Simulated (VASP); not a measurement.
Runs of VASP 6.6.1 on ZrS. The typed cell holds 2 atoms: a = 3.655 Å, b = 3.640 Å, c = 3.694 Å, α = 60.42°, β = 60.14°, γ = 59.95°. 

| k mesh | gap on the mesh (eV) | pressure (GPa) | largest force (eV/Å) |
| --- | --- | --- | --- |
| 10 × 10 × 10 | none | 5.4 | 1.21 |
| 2 × 2 × 2 | none | 5.3 | 4.50 |
| 4 × 4 × 4 | none | 5.2 | 1.66 |
| 6 × 6 × 6 | none | (a) | 1.06 |
| 1 × 1 × 1 | 0.30 | 58.1 | (b) |

Alike in all rows: task single point; level r2SCAN; potentials or basis VASP PAW PBE potentials, release 64 (Zr_sv, S); no spin polarisation; cell as given; cutoff (eV) 520; smearing gaussian 0.1 eV.

Fill in the values left out.

(a) 5.6; (b) 15.31.

Caveats: some runs use coarse meshes; the PAW data sets were made with another functional, which shifts forces and pressure a little.

A k mesh can miss the band edges, and the runs leave out spin-orbit coupling on Zr.

A gap of «none» marks levels without a gap at the run's occupations.

Timing: 5 timed runs behind this (r2SCAN single point; inputs of 2 atoms) took 13 s to 12 min of wall time each (median 70 s), on one MPI rank of Intel Xeon Platinum 8375C (Ice Lake). Launch command of the longest: `mpirun -np 1 vasp_std > vasp.out`. The hosts were shared, so the times are rough.
